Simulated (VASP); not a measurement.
## HfWS4: relaxation of cell and atoms with PBE

HfWS4:

```
CELL_PARAMETERS angstrom
6.33832 0.00000 0.00000
-3.16916 5.48914 0.00000
0.00000 0.00000 3.23451
ATOMIC_POSITIONS crystal
Hf 0.66667 0.33333 0.00000
W 0.00000 0.00000 0.00000
S 0.33333 0.66667 0.00000
S 0.67938 0.83969 0.50000
S 0.16031 0.83969 0.50000
S 0.16031 0.32062 0.50000
```

The cell was generated, and may not be a known phase.

```
Program                : VASP 6.6.1
Task                   : relaxation of cell and atoms
Functional             : PBE
Potentials or basis    : VASP PAW PBE potentials, release 64 (Hf_pv, W_sv, S)
Cutoff                 : 600 eV
k mesh                 : 3 × 3 × 6
Occupations            : gaussian, width 0.1 eV
Spin                   : no spin polarisation
Dipole correction      : no
Further INCAR settings : ALGO = Normal; EDIFF = 1e-07; IBRION = 2; EDIFFG = -0.04; NSW = 90; ISIF = 3
```

* Relaxed volume: 18.67 Å³/atom
* Relaxed cell: a = 6.332 Å, b = 6.332 Å, c = 3.226 Å, α = 90.00°, β = 90.00°, γ = 120.00°
* Space group after relaxing (to 0.1 Å): P-6m2 (No. 187)
* Energy gained by relaxing: 0.3 meV/atom
* Ionic steps: 2
* Pressure after relaxing: 0.0 GPa
* Largest force after relaxing: 0.032 eV/Å
* Band gap on the k mesh: zero (bands 24 and 25 overlap by 0.63 eV)

Forces in eV/Å, atoms in the order of the input:
```
Hf   0.000  0.000  0.000
W    0.000  0.000  0.000
S    0.000  0.000  0.000
S   -0.028 -0.016  0.000
S    0.028 -0.016  0.000
S    0.000  0.032  0.000
```

Step by step:
```tsv
step	energy change (eV)	largest force (eV/Å)	pressure (GPa)	volume (Å³)
1	0.0000	0.1078	-0.26	112.53
2	-0.0016	0.0320	0.01	112.04
```

Final structure:
```
Hf W S
1.0
     6.33229    0.00000    0.00000
    -3.16615    5.48392    0.00000
     0.00000    0.00000    3.22636
Hf W S
1 1 4
Direct
  0.66667 0.33333 0.00000
  0.00000 0.00000 0.00000
  0.33333 0.66667 0.00000
  0.67844 0.83922 0.50000
  0.16078 0.83922 0.50000
  0.16078 0.32156 0.50000
```

Levels at points of the mesh, in eV from the Fermi level:
```
           k point  band 20  band 21  band 22  band 23  band 24  band 25  band 26  band 27  band 28
(0.00, 0.00, 0.00)    -3.12    -1.79    -1.77    -0.03    -0.03     0.73     0.75     0.99     0.99
(0.00, 0.00, 0.50)    -1.20    -1.20    -1.03    -0.60    -0.60     0.46     0.92     1.04     1.04
```

Run time: 2.1 min on 1 thread of Intel(R) Xeon(R) Platinum 8375C CPU @ 2.90GHz (Ice Lake), on a shared host, peak memory 0.3 GiB.

Caveat: the k points lie up to 0.38 Å⁻¹ apart in the final cell, too coarse for converged energies and pressures of a metal; spin-orbit coupling is left out, which moves the levels of the heavy elements.
